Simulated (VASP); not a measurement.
# Co (P-3m1) in VASP: a series of runs

Runs on Co. Level: PBEsol. Tasks: single point.

Program: VASP 6.6.1. These are calculated values, not measurements. Logs are shortened: lines on timing, memory, paths and dates and some standing lists are left out, and cuts for length are marked.

## 1. The cell of the first run

Symmetry: P-3m1, No. 164, trigonal system. Conventional cell: a = 2.487 Å, b = 2.487 Å, c = 4.063 Å, α = 90.00°, β = 90.00°, γ = 120.00°. Co (site symmetry 3m) has 12 Co at 2.42 to 2.55 Å within 3.2 Å.

## 2. Single point, PBEsol

Input file INCAR:

```
PREC = Accurate
ENCUT = 520
EDIFF = 1E-6
ISMEAR = -1
SIGMA = 0.1
LREAL = F
LASPH = T
NELM = 60
ALGO = Normal
ISIF = 2
LWAVE = F
LCHARG = F
GGA = PS
NBANDS = 16
```

Input file KPOINTS:

```
regular mesh
0
Gamma
  13 13 7
```

Input file POSCAR:

```
Co
1.0
    2.4873648700      0.0000000000      0.0000000000
   -1.2436824400      2.1541211700      0.0000000000
    0.0000000000      0.0000000000      4.0632895000
Co
2
Direct
    0.6666666667      0.3333333333      0.2598610000
    0.3333333333      0.6666666667      0.7401390000
```

Potentials or basis: VASP PAW PBE potentials, release 64 (Co).

The run is started by

```bash
cat potpaw_PBE.64/Co/POTCAR > POTCAR
mpirun -np 1 vasp_std > vasp.out
```

OUTCAR:

```text
PREC = Accurate
   ENCUT = 520
   EDIFF = 1E-6
   ISMEAR = -1
   LREAL = F
   LASPH = T
   NELM = 60
   ISIF = 2
   GGA = PS

 ion  position               nearest neighbor table
   1  0.667  0.333  0.260-   2 2.42   2 2.42   2 2.42   2 2.55   2 2.55   2 2.55
   2  0.333  0.667  0.740-   1 2.42   1 2.42   1 2.42   1 2.55   1 2.55   1 2.55

  LATTYP: Found a hexagonal cell.
 ALAT       =     2.4873648700
 C/A-ratio  =     1.6335719576

  Lattice vectors:

 A1 = (   2.4873648700,   0.0000000000,   0.0000000000)
 A2 = (  -1.2436824400,   2.1541211700,   0.0000000000)
 A3 = (   0.0000000000,   0.0000000000,   4.0632895000)

Analysis of symmetry for initial positions (statically):
=====================================================================
 Subroutine PRICEL returns:
 Original cell was already a primitive cell.

 Routine SETGRP: Setting up the symmetry group for a
 hexagonal supercell.

 Subroutine GETGRP returns: Found 12 space group operations
 (whereof 12 operations were pure point group operations)
 out of a pool of 24 trial point group operations.

The static configuration has the point symmetry D_3d.

Analysis of symmetry for dynamics (positions and initial velocities):
=====================================================================
 Subroutine PRICEL returns:
 Original cell was already a primitive cell.

 Routine SETGRP: Setting up the symmetry group for a
 hexagonal supercell.

 Subroutine GETGRP returns: Found 12 space group operations
 (whereof 12 operations were pure point group operations)
 out of a pool of 24 trial point group operations.

The dynamic configuration has the point symmetry D_3d.

 Subroutine INISYM returns: Found 12 space group operations
 (whereof 12 operations are pure point group operations),
 and found     1 'primitive' translations

----------------------------------------------------------------------------------------

                                     Primitive cell

  volume of cell :      21.7715

  direct lattice vectors                    reciprocal lattice vectors
     2.487364870  0.000000000  0.000000000     0.402031890  0.232113220  0.000000000
    -1.243682440  2.154121170  0.000000000     0.000000000  0.464226439  0.000000000
     0.000000000  0.000000000  4.063289500     0.000000000  0.000000000  0.246106018

  length of vectors
     2.487364870  2.487364876  4.063289500     0.464226440  0.464226439  0.246106018

  position of ions in fractional coordinates (direct lattice)
     0.666666667  0.333333333  0.259861000
     0.333333333  0.666666667  0.740139000

  ion indices of the primitive-cell ions
   primitive index   ion index
                 1           1
                 2           2

----------------------------------------------------------------------------------------

 KPOINTS: regular mesh

Automatic generation of k-mesh.
 Grid dimensions read from file:
 generate k-points for:   13   13    7

 Generating k-lattice:

  Cartesian coordinates                     Fractional coordinates (reciprocal lattice)
     0.030925530  0.017854863  0.000000000     0.076923077  0.000000000  0.000000000
     0.000000000  0.035709726  0.000000000     0.000000000  0.076923077  0.000000000
     0.000000000  0.000000000  0.035158003     0.000000000  0.000000000  0.142857143

  Length of vectors
     0.035709726  0.035709726  0.035158003

  Shift w.r.t. Gamma in fractional coordinates (k-lattice)
     0.000000000  0.000000000  0.000000000

 Subroutine IBZKPT returns following result:
 ===========================================

 Found    126 irreducible k-points:

 Following reciprocal coordinates:
            Coordinates               Weight
  0.000000  0.000000  0.000000      1.000000
  0.076923 -0.000000  0.000000      6.000000
  0.153846 -0.000000  0.000000      6.000000
  0.230769 -0.000000  0.000000      6.000000
  0.307692 -0.000000  0.000000      6.000000
  0.384615 -0.000000  0.000000      6.000000
[... 16 lines left out ...]
  0.076923 -0.000000  0.142857      6.000000
  0.000000  0.076923  0.142857      6.000000
 [... further k-points ...]
   k-points           NKPTS =    126   k-points in BZ     NKDIM =    126   number of bands    NBANDS=     16
   number of dos      NEDOS =    301   number of ions     NIONS =      2
   total plane-waves  NPLWV =   9720
   dimension x,y,z NGX =    18 NGY =   18 NGZ =   30
   dimension x,y,z NGXF=    36 NGYF=   36 NGZF=   60
   ions per type =               2
   NGX,Y,Z   is equivalent  to a cutoff of  12.03, 12.03, 12.27 a.u.
   NGXF,Y,Z  is equivalent  to a cutoff of  24.06, 24.06, 24.55 a.u.
 SYSTEM =  unknown system
   PREC   = accura    normal or accurate (medium, high low for compatibility)
   ISTART =      0    job   : 0-new  1-cont  2-samecut
   ICHARG =      2    charge: 1-file 2-atom 10-const
   ISPIN  =      1    spin polarized calculation?
   LNONCOLLINEAR =      F non collinear calculations
   LSORBIT =      F    spin-orbit coupling
   LASPH  =      T    aspherical Exc in radial PAW
   ENCUT  =  520.0 eV  38.22 Ry    6.18 a.u.   4.62  4.62  7.56*2*pi/ulx,y,z
   NELM   =     60;   NELMIN=  2; NELMDL= -5     # of ELM steps
   EDIFF  = 0.1E-05   stopping-criterion for ELM
   LREAL  =      F    real-space projection
   EDIFFG = 0.1E-04   stopping-criterion for IOM
   NSW    =      0    number of steps for IOM
   IBRION =     -1    ionic relax: 0-MD 1-quasi-New 2-CG
   NFREE  =      0    steps in history (QN), initial steepest desc. (CG)
   ISIF   =      2    stress and relaxation
   ISYM   =      2    0-nonsym 1-usesym 2-fastsym
   POTIM  = 0.5000    time-step for ionic-motion
   TEBEG  =    0.0;   TEEND  =   0.0 temperature during run
   PSTRESS=    0.0 pullay stress
   NELECT =      18.0000    total number of electrons
   NUPDOWN=      -1.0000    fix difference up-down
   EMIN   =  10.00;   EMAX   =-10.00  energy-range for DOS
   EFERMI =   0.00;   METHOD = LEGACY
   ISMEAR =    -1;   SIGMA  =   0.10  broadening in eV -4-tet -1-fermi 0-gaus
   EFERMI_NEDOS =   21; number of points for ismear=-14 and -15
   IALGO  =     38    algorithm
   IMIX   =      4    mixing-type and parameters
     AMIX     =   0.40;   BMIX     =  1.00
     AMIX_MAG =   1.60;   BMIX_MAG =  1.00
  volume/ion in A,a.u.               =      10.89        73.46
  Fermi-wavevector in a.u.,A,eV,Ry     =   1.536514  2.903591 32.121660  2.360875
  Thomas-Fermi vector in A             =   2.643152
   LORBIT       =      0    0 simple, 1 ext, 2 COOP (PROOUT), +10 PAW based schemes
   GGA     = PS    functional components
[... 5 lines left out ...]
 non-spin polarized calculation
  energy-cutoff  :      520.00
  volume of cell :       21.77
 maximum number of plane-waves:       597
   NGX =  9   NGY =  9   NGZ = 15

 number of electron      17.9999996 magnetization

 Free energy of the ion-electron system (eV)
  ---------------------------------------------------
  ext. energy  EPLUGINS =         0.00000000
  ---------------------------------------------------
  free energy    TOTEN  =       -15.05102565 eV

  energy without entropy =      -14.86068131  energy(sigma->0) =      -14.95585348

 E-fermi :   9.9321     XC(G=0): -13.5723

 val. band max:        9.9257038200   @ k =   0.0000   0.3077   0.4286
 cond. band min:       9.9340555940   @ k =   0.3077  -0.0000   0.4286
 fundamental gap:      0.0083517740
 Fermi energy:         9.9320759023

 k-point     1 :       0.0000    0.0000    0.0000
  band No.  band energies     occupation
      1       1.0879      2.00000
      2       5.2968      2.00000
      3       8.0880      2.00000
      4       8.1709      2.00000
      5       8.1709      2.00000
      6       8.4671      2.00000
[... 8 lines left out ...]
     15      34.8201      0.00000
     16      34.9135      0.00000

 k-point     2 :       0.0769   -0.0000    0.0000
  band No.  band energies     occupation
      1       1.2967      2.00000
      2       5.4322      2.00000
      3       7.9115      2.00000
      4       8.2720      2.00000
      5       8.3080      2.00000
      6       8.4112      2.00000
[... 8 lines left out ...]
     15      32.6639      0.00000
     16      32.8737      0.00000

 k-point     3 :       0.1538   -0.0000    0.0000
  band No.  band energies     occupation
      1       1.9059      2.00000
      2       5.7847      2.00000
      3       7.6188      2.00000
      4       7.9186      2.00000
      5       8.2485      2.00000
      6       8.5492      2.00000
[... 8 lines left out ...]
     15      30.6239      0.00000
     16      31.7529      0.00000

 k-point     4 :       0.2308   -0.0000    0.0000
  band No.  band energies     occupation
      1       2.8542      2.00000
      2       6.1533      2.00000
      3       7.1460      2.00000
      4       7.4602      2.00000
      5       8.1058      2.00000
      6       8.4632      2.00000
[... 8 lines left out ...]
     15      28.6246      0.00000
     16      30.7317      0.00000

 k-point     5 :       0.3077   -0.0000    0.0000
  band No.  band energies     occupation
      1       3.9976      2.00000
      2       6.2208      2.00000
      3       6.6466      2.00000
      4       7.3999      2.00000
      5       8.1486      2.00000
      6       8.2781      2.00000
[... 8 lines left out ...]
     15      26.9627      0.00000
     16      27.9086      0.00000

 k-point     6 :       0.3846   -0.0000    0.0000
  band No.  band energies     occupation
      1       5.0276      2.00000
      2       6.0498      2.00000
      3       6.3104      2.00000
      4       7.5457      2.00000
      5       8.1313      2.00000
      6       8.2667      2.00000
[... 8 lines left out ...]
     15      25.3212      0.00000
     16      25.7426      0.00000
[... 267 lines left out ...]
 k-point    21 :       0.3077    0.3077    0.0000
  band No.  band energies     occupation
      1       6.3051      2.00000
      2       6.5078      2.00000
      3       6.6700      2.00000
      4       6.8722      2.00000
      5       7.7989      2.00000
      6       7.9407      2.00000
[... 8 lines left out ...]
     15      22.0722      0.00000
     16      24.1424      0.00000

 k-point    22 :       0.0000    0.0000    0.1429
  band No.  band energies     occupation
      1       1.2898      2.00000
      2       5.2045      2.00000
      3       8.0218      2.00000
      4       8.1246      2.00000
      5       8.1246      2.00000
      6       8.4223      2.00000
[... 8 lines left out ...]
     15      33.5472      0.00000
     16      34.6513      0.00000

 k-point    23 :       0.0769   -0.0000    0.1429
  band No.  band energies     occupation
      1       1.4963      2.00000
      2       5.3490      2.00000
      3       7.8964      2.00000
      4       8.1429      2.00000
      5       8.2084      2.00000
      6       8.2786      2.00000
[... 8 lines left out ...]
     15      32.6008      0.00000
     16      33.0662      0.00000

 k-point    24 :       0.0000    0.0769    0.1429
  band No.  band energies     occupation
      1       1.4962      2.00000
      2       5.3497      2.00000
      3       7.8965      2.00000
      4       8.1511      2.00000
      5       8.2225      2.00000
      6       8.3155      2.00000
[... 8 lines left out ...]
     15      32.5772      0.00000
     16      33.0615      0.00000

 [... further k-points ...]
[... 5 lines left out ...]
  --------------------------------------------------------------------------------------
  -------------------------------------------------------------------------------------
  Total       -2.6433035     -2.6433035     -3.0384377      0.0000000      0.0000000     -0.0000000
  in kB     -194.5226722   -194.5226729   -223.6008862      0.0000005      0.0000000     -0.0000000
  external PRESSURE =    -204.2154104 kB  Pullay stress =       0.0000000 kB

 VOLUME and BASIS-vectors are now :
 -----------------------------------------------------------------------------
  energy-cutoff  :      520.00
  volume of cell :       21.77
      direct lattice vectors                 reciprocal lattice vectors
     2.487364870  0.000000000  0.000000000     0.402031890  0.232113220  0.000000000
    -1.243682440  2.154121170  0.000000000     0.000000000  0.464226439  0.000000000
     0.000000000  0.000000000  4.063289500     0.000000000  0.000000000  0.246106018

 POSITION                                       TOTAL-FORCE (eV/Angst)
 -----------------------------------------------------------------------------------
      1.24368      0.71804      1.05589         0.000000      0.000000     -0.507036
     -0.00000      1.43608      3.00740        -0.000000      0.000000      0.507036
 -----------------------------------------------------------------------------------
    total drift:                                0.000000     -0.000000     -0.000000

  FREE ENERGIE OF THE ION-ELECTRON SYSTEM (eV)
  ---------------------------------------------------
  free  energy   TOTEN  =       -15.0510256506 eV

  energy  without entropy=      -14.8606813111  energy(sigma->0) =      -14.95585348
```

It took 16 s on 1 thread of Intel Xeon 6975P-C (Granite Rapids), shared host; peak memory 0.15 GiB.

What came out:

| Quantity | Value |
| --- | --- |
| Free energy | -15.0510 eV |
| Pressure | -20.4 GPa |
| Largest force | 0.507 eV/Å |
| Band gap on the k mesh | zero (band 9 reaches 10.26 eV, above the bottom of band 10 at 8.92 eV) |

Forces on the atoms (eV/Å):
```
Co   0.000  0.000 -0.507
Co   0.000  0.000  0.507
```

Stress tensor (GPa, compression positive):
```
-19.45   0.00   0.00
  0.00 -19.45   0.00
  0.00   0.00 -22.36
```

Levels at points of the mesh, in eV from the Fermi level:
| k point | band 6 | band 7 | band 8 | band 9 | band 10 | band 11 | band 12 | band 13 |
| --- | --- | --- | --- | --- | --- | --- | --- | --- |
| (0.00, 0.00, 0.00) | -1.46 | -1.46 | -0.98 | -0.98 | -0.12 | 0.12 | 0.12 | 6.64 |

Caveat: the PAW data sets were made with another functional, which shifts forces and pressure a little; the run has no spin polarisation.

(Part 1 of 2 ends here.)
